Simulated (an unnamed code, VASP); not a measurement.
## Two plane-wave programs on TiAl3

Contents of INCAR:

```
SYSTEM = TiAl3
PREC = Accurate
ENCUT = 520
EDIFF = 1E-6
ISMEAR = 0
SIGMA = 0.15
LREAL = .False.
LASPH = .True.
NELM = 100
ALGO = Normal
ISIF = 2
LWAVE = .False.
LCHARG = .True.
GGA = PS
LELF = .True.
LVHAR = .True.
NBANDS = 18
```

File KPOINTS:

```
regular mesh
0
Gamma
  12 12 12
  0 0 0
```

File POSCAR:

```
TiAl3
1.0
    4.0075699823      0.0000000000      0.0000000000
    0.0000000000      4.0075699823      0.0000000000
    0.0000000000      0.0000000000      4.0075699823
Ti Al
1 3
Direct
    0.0000000000      0.0000000000      0.0000000000
    0.5000000000      0.5000000000      0.0000000000
    0.5000000000      0.0000000000      0.5000000000
    0.0000000000      0.5000000000      0.5000000000
```

Input for the unnamed code:

```yaml
crystal:
  lattice:
    - [4.0075699823, 0.0, 0.0]
    - [0.0, 4.0075699823, 0.0]
    - [0.0, 0.0, 4.0075699823]
  atoms:
    - { symbol: Ti, position: [0.0, 0.0, 0.0] }
    - { symbol: Al, position: [0.5, 0.5, 0.0] }
    - { symbol: Al, position: [0.5, 0.0, 0.5] }
    - { symbol: Al, position: [0.0, 0.5, 0.5] }
basis:
  ecutwfc: 420
kpoints:
  mp_grid: { grid: [12, 12, 12] }
hamiltonian:
  xc: pbesol
scf:
  occupations: { method: gaussian, width: 0.15 }
output:
  forces: true
  stress: true
  eigenvalues: true
```

Change from the starting cell: strain +0.015 along x and y, +0.015 along z, atoms carried along.

Alike in both runs: task single point; functional PBEsol; k mesh 12 × 12 × 12; occupations gaussian, width 0.15 eV; no spin polarisation.

|  | VASP | unnamed code |
| --- | --- | --- |
| version | VASP 6.6.1 | unnamed code |
| potentials or method | VASP PAW PBE potentials, release 64 (Ti_sv, Al) | scalar-relativistic, plane waves, PAW |
| plane-wave cutoff (eV) | 520 | 420 |
| valence electrons in the cell | 21 | 21 |

|  | VASP | unnamed code | unnamed code less VASP |
| --- | --- | --- | --- |
| gap on the k mesh at the Fermi level (eV) | none | none | - |
| pressure (GPa) | -4.6 | -4.5 | +0.04 |

VASP's potentials were made for PBE, not for PBEsol. A gap of «none» marks a metal or a gap that the smearing closes. The functional is the same, so the differences come from potentials, cutoffs and numerics.

Run times:

|  | unnamed code | VASP |
| --- | --- | --- |
| wall time | 2 s | not given |
| run on | 2 threads | 1 core |
| processor | Arm Neoverse V2 | AMD EPYC 9R45 (Zen 5) |
| launch command | `dft run input.yaml --threads 2 --pin off --max-ram 5120MiB --backend cpu --events-out ev --progress --plain --runs-dir out` | `mpirun -np 1 vasp_std > vasp.out` |

Each time is that of a single run on a host shared with other jobs, which can slow it. A run may also have computed things that aren't shown. The unnamed code was a development build. These times show the scale of the cost.
